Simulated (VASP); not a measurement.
# ZnCd2SeS2 in VASP: notebook

ZnCd2SeS2 is run at these levels: PBE; tasks: single point.

All numbers are computed with VASP 6.6.1; they aren't measurements. Logs are shortened: lines on timing, memory, paths and dates and some standing lists are left out, and cuts for length are marked.

## Step 1: The cell of the first run

The cell holds a slab with vacuum, 6 atoms: a = 3.337 Å, b = 3.337 Å, c = 22.022 Å, α = 90.00°, β = 90.00°, γ = 120.00°.

The cell was generated, and may not be a known phase.

## Step 2: Single point, PBE

Contents of INCAR:

```
PREC = Accurate
ENCUT = 500
EDIFF = 1E-6
ISMEAR = 0
SIGMA = 0.15
LREAL = F
LASPH = T
NELM = 120
ALGO = Normal
ISIF = 2
LWAVE = F
LCHARG = F
GGA = PE
NBANDS = 36
GGA_COMPAT = F
```

Contents of KPOINTS:

```
regular mesh
0
Gamma
  4 4 1
```

Contents of POSCAR:

```
ZnCd2SeS2
1.0
    3.3365995822      0.0000000031      0.0000000000
   -1.6682997938      2.8895799989      0.0000000000
    0.0000000000      0.0000000000     22.0224577690
Zn Cd Se S
1 2 1 2
Direct
    0.0000000000      0.0000000000      0.1627304733
    0.3333333333      0.6666666667      0.0536263129
    0.3333333333      0.6666666667      0.2678973967
    0.3333333333      0.6666666667      0.4433520097
    0.0000000000      0.0000000000      0.5173305244
    0.0000000000      0.0000000000      0.3606672830
```

Potentials or basis: VASP PAW PBE potentials, release 64 (Zn, Cd, Se, S).

Launch:

```
cat potpaw_PBE.64/Zn/POTCAR potpaw_PBE.64/Cd/POTCAR potpaw_PBE.64/Se/POTCAR potpaw_PBE.64/S/POTCAR > POTCAR
mpirun -np 1 vasp_std > vasp.out
```

OUTCAR:

```text
PREC = Accurate
   ENCUT = 500
   EDIFF = 1E-6
   ISMEAR = 0
   LREAL = F
   LASPH = T
   NELM = 120
   ISIF = 2
   GGA = PE

 ion  position               nearest neighbor table
   1  0.000  0.000  0.163-   3 3.01   3 3.01   3 3.01   2 3.08   2 3.08   2 3.08
   2  0.333  0.667  0.054-   1 3.08   1 3.08   1 3.08
   3  0.333  0.667  0.268-   6 2.81   6 2.81   6 2.81   1 3.01   1 3.01   1 3.01
   4  0.333  0.667  0.443-   5 2.52   5 2.52   5 2.52   6 2.65   6 2.65   6 2.65
   5  0.000  0.000  0.517-   4 2.52   4 2.52   4 2.52
   6  0.000  0.000  0.361-   4 2.65   4 2.65   4 2.65   3 2.81   3 2.81   3 2.81

  LATTYP: Found a hexagonal cell.
 ALAT       =     3.3365995822
 C/A-ratio  =     6.6002698935

  Lattice vectors:

 A1 = (   3.3365995822,   0.0000000031,   0.0000000000)
 A2 = (  -1.6682997938,   2.8895799989,   0.0000000000)
 A3 = (   0.0000000000,   0.0000000000,  22.0224577690)

Analysis of symmetry for initial positions (statically):
=====================================================================
 Subroutine PRICEL returns:
 Original cell was already a primitive cell.

 Routine SETGRP: Setting up the symmetry group for a
 hexagonal supercell.

 Subroutine GETGRP returns: Found  6 space group operations
 (whereof  6 operations were pure point group operations)
 out of a pool of 24 trial point group operations.

The static configuration has the point symmetry C_3v.

Analysis of symmetry for dynamics (positions and initial velocities):
=====================================================================
 Subroutine PRICEL returns:
 Original cell was already a primitive cell.

 Routine SETGRP: Setting up the symmetry group for a
 hexagonal supercell.

 Subroutine GETGRP returns: Found  6 space group operations
 (whereof  6 operations were pure point group operations)
 out of a pool of 24 trial point group operations.

The dynamic configuration has the point symmetry C_3v.

 Subroutine INISYM returns: Found  6 space group operations
 (whereof  6 operations are pure point group operations),
 and found     1 'primitive' translations

----------------------------------------------------------------------------------------

                                     Primitive cell

  volume of cell :     212.3267

  direct lattice vectors                    reciprocal lattice vectors
     3.336599582  0.000000003  0.000000000     0.299706325  0.173035528  0.000000000
    -1.668299794  2.889579999  0.000000000    -0.000000000  0.346071055  0.000000000
     0.000000000  0.000000000 22.022457769     0.000000000  0.000000000  0.045408192

  length of vectors
     3.336599582  3.336599582 22.022457769     0.346071055  0.346071055  0.045408192

  position of ions in fractional coordinates (direct lattice)
     0.000000000  0.000000000  0.162730473
     0.333333333  0.666666667  0.053626313
     0.333333333  0.666666667  0.267897397
     0.333333333  0.666666667  0.443352010
     0.000000000  0.000000000  0.517330524
     0.000000000  0.000000000  0.360667283

  ion indices of the primitive-cell ions
   primitive index   ion index
                 1           1
                 2           2
                 3           3
                 4           4
                 5           5
                 6           6

----------------------------------------------------------------------------------------

 KPOINTS: regular mesh

Automatic generation of k-mesh.
 Grid dimensions read from file:
 generate k-points for:    4    4    1

 Generating k-lattice:

  Cartesian coordinates                     Fractional coordinates (reciprocal lattice)
     0.074926581  0.043258882  0.000000000     0.250000000  0.000000000  0.000000000
    -0.000000000  0.086517764  0.000000000     0.000000000  0.250000000  0.000000000
     0.000000000  0.000000000  0.045408192     0.000000000  0.000000000  1.000000000

  Length of vectors
     0.086517764  0.086517764  0.045408192

  Shift w.r.t. Gamma in fractional coordinates (k-lattice)
     0.000000000  0.000000000  0.000000000

 Subroutine IBZKPT returns following result:
 ===========================================

 Found      4 irreducible k-points:

 Following reciprocal coordinates:
            Coordinates               Weight
  0.000000  0.000000  0.000000      1.000000
  0.250000  0.000000  0.000000      6.000000
  0.500000  0.000000  0.000000      3.000000
  0.250000  0.250000  0.000000      6.000000
   k-points           NKPTS =      4   k-points in BZ     NKDIM =      4   number of bands    NBANDS=     36
   number of dos      NEDOS =    301   number of ions     NIONS =      6
   total plane-waves  NPLWV =  93312
   dimension x,y,z NGX =    24 NGY =   24 NGZ =  162
   dimension x,y,z NGXF=    48 NGYF=   48 NGZF=  324
   ions per type =               1   2   1   2
   NGX,Y,Z   is equivalent  to a cutoff of  11.96, 11.96, 12.23 a.u.
   NGXF,Y,Z  is equivalent  to a cutoff of  23.92, 23.92, 24.46 a.u.
 SYSTEM =  unknown system
   PREC   = accura    normal or accurate (medium, high low for compatibility)
   ISTART =      0    job   : 0-new  1-cont  2-samecut
   ICHARG =      2    charge: 1-file 2-atom 10-const
   ISPIN  =      1    spin polarized calculation?
   LNONCOLLINEAR =      F non collinear calculations
   LSORBIT =      F    spin-orbit coupling
   LASPH  =      T    aspherical Exc in radial PAW
   ENCUT  =  500.0 eV  36.75 Ry    6.06 a.u.   6.08  6.08 40.15*2*pi/ulx,y,z
   NELM   =    120;   NELMIN=  2; NELMDL= -5     # of ELM steps
   EDIFF  = 0.1E-05   stopping-criterion for ELM
   LREAL  =      F    real-space projection
   EDIFFG = 0.1E-04   stopping-criterion for IOM
   NSW    =      0    number of steps for IOM
   IBRION =     -1    ionic relax: 0-MD 1-quasi-New 2-CG
   NFREE  =      0    steps in history (QN), initial steepest desc. (CG)
   ISIF   =      2    stress and relaxation
   ISYM   =      2    0-nonsym 1-usesym 2-fastsym
   POTIM  = 0.5000    time-step for ionic-motion
   TEBEG  =    0.0;   TEEND  =   0.0 temperature during run
   PSTRESS=    0.0 pullay stress
   NELECT =      54.0000    total number of electrons
   NUPDOWN=      -1.0000    fix difference up-down
   EMIN   =  10.00;   EMAX   =-10.00  energy-range for DOS
   EFERMI =   0.00;   METHOD = LEGACY
   ISMEAR =     0;   SIGMA  =   0.15  broadening in eV -4-tet -1-fermi 0-gaus
   EFERMI_NEDOS =   21; number of points for ismear=-14 and -15
   IALGO  =     38    algorithm
   IMIX   =      4    mixing-type and parameters
     AMIX     =   0.40;   BMIX     =  1.00
     AMIX_MAG =   1.60;   BMIX_MAG =  1.00
  volume/ion in A,a.u.               =      35.39       238.81
  Fermi-wavevector in a.u.,A,eV,Ry     =   1.037221  1.960063 14.637515  1.075827
  Thomas-Fermi vector in A             =   2.171648
   LORBIT       =      0    0 simple, 1 ext, 2 COOP (PROOUT), +10 PAW based schemes
   GGA     = PE    functional components
   LHFCALC =     F    Hartree Fock is set to
   AEXX    =    0.0000 exact exchange contribution
   IVDW    =     0    specifies the selected vdW correction
   LEPSILON=     F    determine dielectric tensor
   LRPA    =     F    only Hartree local field effects (RPA)
 non-spin polarized calculation
 Gauss-broadening in eV      SIGMA  =   0.15
  energy-cutoff  :      500.00
  volume of cell :      212.33
 maximum number of plane-waves:      5418
   NGX = 13   NGY = 13   NGZ = 81

 number of electron      53.9999965 magnetization

 Free energy of the ion-electron system (eV)
  ---------------------------------------------------
  ext. energy  EPLUGINS =         0.00000000
  ---------------------------------------------------
  free energy    TOTEN  =       -12.16868057 eV

  energy without entropy =      -12.13577549  energy(sigma->0) =      -12.15222803

 E-fermi :   0.2885     XC(G=0):  -6.6542

 val. band max:        0.2877432708   @ k =   0.2500   0.2500   0.0000
 cond. band min:       0.5913945004   @ k =   0.5000   0.0000   0.0000
 fundamental gap:      0.3036512296
 Fermi energy:         0.2885059391

 k-point     1 :       0.0000    0.0000    0.0000
  band No.  band energies     occupation
      1     -16.8435      2.00000
      2     -13.7112      2.00000
      3     -10.7616      2.00000
      4      -8.5865      2.00000
      5      -8.4055      2.00000
      6      -8.4055      2.00000
      7      -8.3731      2.00000
      8      -8.1486      2.00000
      9      -8.1486      2.00000
     10      -8.1216      2.00000
     11      -8.1216      2.00000
     12      -7.9016      2.00000
     13      -7.9016      2.00000
     14      -7.2900      2.00000
     15      -7.0768      2.00000
     16      -7.0209      2.00000
     17      -7.0209      2.00000
     18      -6.8756      2.00000
     19      -6.8756      2.00000
     20      -5.6082      2.00000
     21      -4.1718      2.00000
     22      -2.2215      2.00000
     23      -1.8545      2.00000
     24      -1.8545      2.00000
     25      -0.8866      2.00000
     26      -0.0139      1.99565
     27      -0.0139      1.99565
     28       1.2296      0.00000
     29       1.2296      0.00000
     30       1.4330      0.00000
     31       3.0458      0.00000
     32       4.4621      0.00000
     33       5.0920      0.00000
     34       5.8974      0.00000
     35       6.5355      0.00000
     36       7.9093      0.00000

 k-point     2 :       0.2500    0.0000    0.0000
  band No.  band energies     occupation
      1     -15.9908      2.00000
      2     -13.0541      2.00000
      3     -10.8969      2.00000
      4      -8.5864      2.00000
      5      -8.3871      2.00000
      6      -8.3301      2.00000
      7      -8.2634      2.00000
      8      -8.1843      2.00000
      9      -8.1483      2.00000
     10      -8.1231      2.00000
     11      -8.0999      2.00000
     12      -7.9476      2.00000
     13      -7.8950      2.00000
     14      -7.1080      2.00000
     15      -7.0140      2.00000
     16      -6.9759      2.00000
     17      -6.9306      2.00000
     18      -6.8804      2.00000
     19      -6.1836      2.00000
     20      -5.3861      2.00000
     21      -4.3381      2.00000
     22      -3.9200      2.00000
     23      -3.0002      2.00000
     24      -2.6663      2.00000
     25      -1.2826      2.00000
     26      -0.6470      2.00000
     27      -0.3015      2.00000
     28       0.8885      0.00000
     29       1.8098      0.00000
     30       2.3770      0.00000
     31       3.1972      0.00000
     32       3.9500      0.00000
     33       5.2192      0.00000
     34       5.8021      0.00000
     35       6.1385      0.00000
     36       6.5527      0.00000

 k-point     3 :       0.5000    0.0000    0.0000
  band No.  band energies     occupation
      1     -14.3929      2.00000
      2     -12.2333      2.00000
      3     -12.1333      2.00000
      4      -8.7314      2.00000
      5      -8.5417      2.00000
      6      -8.4552      2.00000
      7      -8.3008      2.00000
      8      -8.2393      2.00000
      9      -8.1973      2.00000
     10      -7.9836      2.00000
     11      -7.9560      2.00000
     12      -7.8720      2.00000
     13      -7.6394      2.00000
     14      -7.1550      2.00000
     15      -7.0462      2.00000
     16      -6.8914      2.00000
     17      -6.8906      2.00000
     18      -6.8341      2.00000
     19      -6.1835      2.00000
     20      -5.9807      2.00000
     21      -3.7435      2.00000
     22      -3.1790      2.00000
     23      -2.8046      2.00000
     24      -2.0810      2.00000
     25      -1.6461      2.00000
     26      -1.1589      2.00000
     27      -0.2120      2.00000
     28       0.0247      1.98713
     29       0.5914      0.00429
     30       1.3040      0.00000
     31       1.8076      0.00000
     32       2.7097      0.00000
     33       3.2135      0.00000
     34       5.1986      0.00000
     35       5.7515      0.00000
     36       6.0709      0.00000

 k-point     4 :       0.2500    0.2500    0.0000
  band No.  band energies     occupation
      1     -14.5193      2.00000
      2     -12.1711      2.00000
      3     -11.9140      2.00000
      4      -8.4925      2.00000
      5      -8.4437      2.00000
      6      -8.3439      2.00000
      7      -8.2865      2.00000
      8      -8.2304      2.00000
      9      -8.1849      2.00000
     10      -8.0751      2.00000
     11      -8.0607      2.00000
     12      -8.0440      2.00000
     13      -7.8152      2.00000
     14      -7.0463      2.00000
     15      -7.0258      2.00000
     16      -6.9552      2.00000
     17      -6.9254      2.00000
     18      -6.8679      2.00000
     19      -5.8451      2.00000
     20      -5.6092      2.00000
     21      -5.3650      2.00000
     22      -3.5321      2.00000
     23      -2.7933      2.00000
     24      -2.3966      2.00000
     25      -1.8554      2.00000
     26      -0.8707      2.00000
     27       0.2877      1.00574
     28       0.8146      0.00000
     29       1.5360      0.00000
     30       1.9424      0.00000
     31       2.0995      0.00000
     32       2.6978      0.00000
     33       3.5028      0.00000
     34       4.0924      0.00000
     35       5.3235      0.00000
     36       5.7563      0.00000

------------------------ aborting loop because EDIFF is reached ----------------------------------------

  FORCE on cell =-STRESS in cart. coord.  units (eV):
  Direction    XX          YY          ZZ          XY          YZ          ZX
  --------------------------------------------------------------------------------------
  -------------------------------------------------------------------------------------
  Total        0.1951311      0.1951311      0.1717034     -0.0000000      0.0000000     -0.0000000
  in kB        1.4724227      1.4724227      1.2956417     -0.0000000      0.0000000     -0.0000000
  external PRESSURE =       1.4134957 kB  Pullay stress =       0.0000000 kB

 VOLUME and BASIS-vectors are now :
 -----------------------------------------------------------------------------
  energy-cutoff  :      500.00
  volume of cell :      212.33
      direct lattice vectors                 reciprocal lattice vectors
     3.336599582  0.000000003  0.000000000     0.299706325  0.173035528  0.000000000
    -1.668299794  2.889579999  0.000000000    -0.000000000  0.346071055  0.000000000
     0.000000000  0.000000000 22.022457769     0.000000000  0.000000000  0.045408192

 POSITION                                       TOTAL-FORCE (eV/Angst)
 -----------------------------------------------------------------------------------
      0.00000      0.00000      3.58372         0.000000      0.000000      0.007216
     -0.00000      1.92639      1.18098        -0.000000     -0.000000     -0.007686
     -0.00000      1.92639      5.89976         0.000000     -0.000000     -0.079473
     -0.00000      1.92639      9.76370         0.000000     -0.000000      0.024264
      0.00000      0.00000     11.39289        -0.000000      0.000000     -0.009881
      0.00000      0.00000      7.94278        -0.000000     -0.000000      0.065560
 -----------------------------------------------------------------------------------
    total drift:                               -0.000000     -0.000001      0.000152

  FREE ENERGIE OF THE ION-ELECTRON SYSTEM (eV)
  ---------------------------------------------------
  free  energy   TOTEN  =       -12.1686805724 eV

  energy  without entropy=      -12.1357754927  energy(sigma->0) =      -12.15222803
```

It took 1.9 min on 1 thread of AMD EPYC 7R13, shared host; peak memory 0.3 GiB.

Results:

- Free energy: -12.1687 eV
- Largest force: 0.079 eV/Å
- Band gap on the k mesh: zero (bands 27 and 28 overlap by 0.26 eV)

Forces in eV/Å, atoms in the order of the input:
```
Zn   0.000  0.000  0.007
Cd   0.000  0.000 -0.008
Cd   0.000  0.000 -0.079
Se   0.000  0.000  0.024
S    0.000  0.000 -0.010
S    0.000  0.000  0.066
```

Caveat: the k points lie up to 0.54 Å⁻¹ apart; there is no dipole correction, which matters where the two faces differ.

(Part 1 of 2 ends here.)

The gap in the log of VASP goes by the Fermi energy; the results here count the filled bands.